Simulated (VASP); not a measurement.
A run of VASP 6.6.1:

The input INCAR:

```
PREC     = Accurate       # precision mode
ENCUT    = 600            # plane-wave cutoff, eV
EDIFF    = 1E-7           # SCF threshold, eV
ISMEAR   = 0              # smearing method
SIGMA    = 0.1            # smearing width, eV
LREAL    = False          # projectors in reciprocal space
LASPH    = True           # aspherical terms in the spheres
NELM     = 100            # most SCF steps
ALGO     = Normal         # electronic algorithm
ISIF     = 3              # what is computed and relaxed
LWAVE    = False          # write WAVECAR
LCHARG   = False          # write CHGCAR
GGA      = PE             # functional
IBRION   = 2              # ionic algorithm
NSW      = 90             # ionic steps
EDIFFG   = -0.04          # ionic threshold
```

The input KPOINTS:

```
Automatic mesh
0
Gamma
  6 6 4
```

POSCAR

```
Si2C
1.0
    4.0948991000     -2.3641911000      0.0000000000
    4.0948991000      2.3641911000      0.0000000000
    0.0000000000      0.0000000000      4.4629304300
Si C
4 2
Direct
    0.6666666700      0.0000000000      0.2500000000
    0.0000000000      0.3333333300      0.2500000000
    0.3333333300      0.0000000000      0.7500000000
    0.0000000000      0.6666666700      0.7500000000
    0.3333333300      0.6666666700      0.2500000000
    0.6666666700      0.3333333300      0.7500000000
```

Potentials or basis: VASP PAW PBE potentials, release 64 (Si, C).

Launch:

```sh
$ cat potpaw_PBE.64/Si/POTCAR potpaw_PBE.64/C/POTCAR > POTCAR
$ mpirun -np 1 vasp_std > vasp.out
```

Hardware: 1 thread of AMD EPYC 9R45 96-Core Processor (Zen 5) (shared host).

Task: How long does it take, and how much memory?

Result: It took 16 min on 1 thread of AMD EPYC 9R45 96-Core Processor (Zen 5), with other jobs on the host, peak memory 0.24 GiB. Counts: scf iterations 375, k points 39, ion steps 43.
